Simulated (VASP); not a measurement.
A run of VASP 6.6.1:

Contents of INCAR:

```
ALGO     = Normal         # electronic algorithm
EDIFF    = 1E-6           # SCF threshold, eV
ENCUT    = 400            # plane-wave cutoff, eV
GGA      = PS             # functional
GGA_COMPAT= False        
ISIF     = 2              # what is computed and relaxed
ISMEAR   = 0              # smearing method
LASPH    = True           # aspherical terms in the spheres
LCHARG   = True           # write CHGCAR
LELF     = True           # ELF
LREAL    = False          # projectors in reciprocal space
LVHAR    = True         
LWAVE    = False          # write WAVECAR
NBANDS   = 14             # bands
NELM     = 120            # most SCF steps
NELMDL   = -8           
PREC     = Accurate       # precision mode
SIGMA    = 0.01           # smearing width, eV
```

KPOINTS

```
k-points
0
Gamma
  1 1 1
```

The input POSCAR:

```
Cl
1.0
   10.0000000000      0.0000000000      0.0000000000
    0.0000000000     10.5000000000      0.0000000000
    0.0000000000      0.0000000000     11.0000000000
Cl
2
Direct
    0.5000000000      0.5000000000      0.4096026189
    0.5000000000      0.5000000000      0.5903973811
```

Potentials or basis: VASP PAW PBE potentials, release 64 (Cl).

Command:

```sh
$ cat potpaw_PBE.64/Cl/POTCAR > POTCAR
$ mpirun -np 1 vasp_gam > vasp.out
```

Hardware: 1 thread of Intel(R) Xeon(R) Processor (Emerald Rapids) (shared host).

Task: How long does it take, and how much memory?

Result: Wall time 70 s on 1 thread of Intel(R) Xeon(R) Processor (Emerald Rapids), on a shared host, peak memory 0.66 GiB. Counts: scf iterations 23, k points 1.
